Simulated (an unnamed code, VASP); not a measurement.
## One calculation of MgO, two programs

```
Mg O
1.0
     0.00000    2.13515    2.13515
     2.13515    0.00000    2.13515
     2.13515    2.13515    0.00000
Mg O
1 1
Direct
  0.00000 0.00000 0.00000
  0.50000 0.50000 0.50000
```

Alike in both runs: task single point; functional LDA; k mesh 8 × 8 × 8; occupations gaussian, width 0.1 eV; no spin polarisation.

|  | VASP | unnamed code |
| --- | --- | --- |
| version | VASP 6.6.1 | unnamed code |
| potentials or method | VASP PAW LDA potentials, release 64 (Mg_sv, O) | scalar-relativistic, plane waves, PAW |
| plane-wave cutoff (eV) | 840 | 520 |
| valence electrons in the cell | 16 | 16 |

```tsv
	VASP	unnamed code	unnamed code less VASP
gap on the k mesh at the Fermi level (eV)	4.28	4.27	-0.006
least direct gap on the mesh (eV)	4.28	4.27	-0.006
pressure (GPa)	-11.2	-11.4	-0.20
```

The unnamed code warns that its potentials were made for another functional, while VASP's fit it. LDA's correlation is that of Perdew and Zunger in VASP and of Perdew and Wang (1992) in the unnamed code.

Cost of the runs:

|  | VASP | unnamed code |
| --- | --- | --- |
| wall time | not given | 0.83 s |
| run on | 1 core | 2 threads |
| processor | AMD EPYC 7R13 (Zen 3) | Arm Neoverse N1 |
| launch command | `mpirun -np 1 vasp_std > vasp.out` | `dft run input.yaml --threads 2 --pin off --max-ram 4096MiB --backend cpu --events-out ev --progress --plain --runs-dir out` |

Each run was timed once on a shared host, so it is rough. A run may also have computed things that aren't shown. The unnamed code was a development build. These times show the scale of the cost.
